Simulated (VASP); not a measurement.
# FeO: single point with PBE

The system is FeO.

```
CELL_PARAMETERS angstrom
0.00000 2.05874 2.05874
2.05874 0.00000 2.05874
2.05874 2.05874 0.00000
ATOMIC_POSITIONS crystal
Fe 0.00000 0.00000 0.00000
O 0.50000 0.50000 0.50000
```

- Program: VASP 6.6.1
- Task: single point
- Functional: PBE
- Potentials or basis: VASP PAW PBE potentials, release 64 (Fe_sv, O_h)
- Cutoff: 1340 eV
- k mesh: 14 × 14 × 14
- Occupations: gaussian, width 0.05 eV
- Spin: no spin polarisation
- Dipole correction: no
- Further INCAR settings: ALGO = Normal; EDIFF = 1e-06; NBANDS = 18

```
Pressure               : -5.0 GPa
Band gap on the k mesh : zero (bands 11 and 12 overlap by 1.06 eV)
```

Levels at points of the mesh, in eV from the Fermi level:
```tsv
k point	band 8	band 9	band 10	band 11	band 12	band 13	band 14	band 15
(0.00, 0.00, 0.00)	-4.25	-1.63	-1.63	-1.63	-1.02	-1.02	1.73	16.46
(0.50, 0.00, 0.00)	-6.55	-0.37	-0.37	-0.07	2.12	2.12	5.23	10.65
(0.50, 0.50, 0.00)	-5.47	-3.13	-0.42	0.04	0.04	0.28	7.64	10.19
```

Run time: 80 s on 1 thread of AMD EPYC 9R45 (Zen 5), on a shared host, peak memory 0.25 GiB.

Caveat: the cell stands under tension; the run has no spin polarisation; semilocal functionals often make such compounds metallic where correlation or magnetic order opens a gap, which also shifts bond lengths. With open d or f shells a metallic result of PBE can be an artefact of self-interaction; +U or a hybrid may open a gap.
